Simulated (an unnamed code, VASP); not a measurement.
# BaTiO3 in VASP and in the unnamed code

```
Ba Ti O
1.0
    -2.86965   -1.65588   -2.36339
    -0.00203    3.30408   -2.35582
     5.71780   -3.30358   -4.70572
Ba Ti O
2 2 6
Direct
  0.99414 0.99498 0.99755
  0.99415 0.99497 0.49755
  0.47927 0.48084 0.74051
  0.47925 0.48085 0.24050
  0.51226 0.02200 0.75598
  0.51227 0.02201 0.25598
  0.51226 0.51199 0.51090
  0.51227 0.51200 0.01090
  0.02336 0.51148 0.75572
  0.02337 0.51148 0.25572
```

Change from the starting cell: cell x2, atoms moved at random (sigma 0.05 Å) and cell strained at random (1.5 %), then relaxed without symmetry.

Alike in both runs: functional PBE; k mesh 4 × 4 × 2; occupations gaussian, width 0.1 eV; no spin polarisation.

The unnamed code relaxed the structure, and its values are those at the end. VASP's run is a single point on that final structure, the one shown.

|  | VASP | unnamed code |
| --- | --- | --- |
| version | VASP 6.6.1 | unnamed code |
| potentials or method | VASP PAW PBE potentials, release 64 (Ba_sv, Ti_sv, O) | scalar-relativistic, plane waves, PAW |
| plane-wave cutoff (eV) | 520 | 420 |
| valence electrons in the cell | 80 | 80 |

The unnamed code gave:

* gap on the k mesh at the Fermi level (eV): 2.63
* least direct gap on the mesh (eV): 2.84
* pressure (GPa): 0.0
* rms of the force components (eV/Å): 0.003

Task: Estimate VASP's values.

Result: gap on the k mesh at the Fermi level (eV): 2.59; least direct gap on the mesh (eV): 2.84; pressure (GPa): 1.6; rms of the force components (eV/Å): 0.036.

Spin-orbit coupling is off throughout.

Cost of the runs:

- unnamed code: 145 s of wall time on 1 thread of an Intel Xeon Platinum 8375C (Ice Lake), started by `dft run input.yaml --threads 1 --pin off --max-ram 2560MiB --backend cpu --events-out ev --progress --plain --runs-dir out`.

Each run was timed once on a shared host, so it is rough. The unnamed code's time covers its whole relaxation, of 8 steps. The unnamed code was a development build.
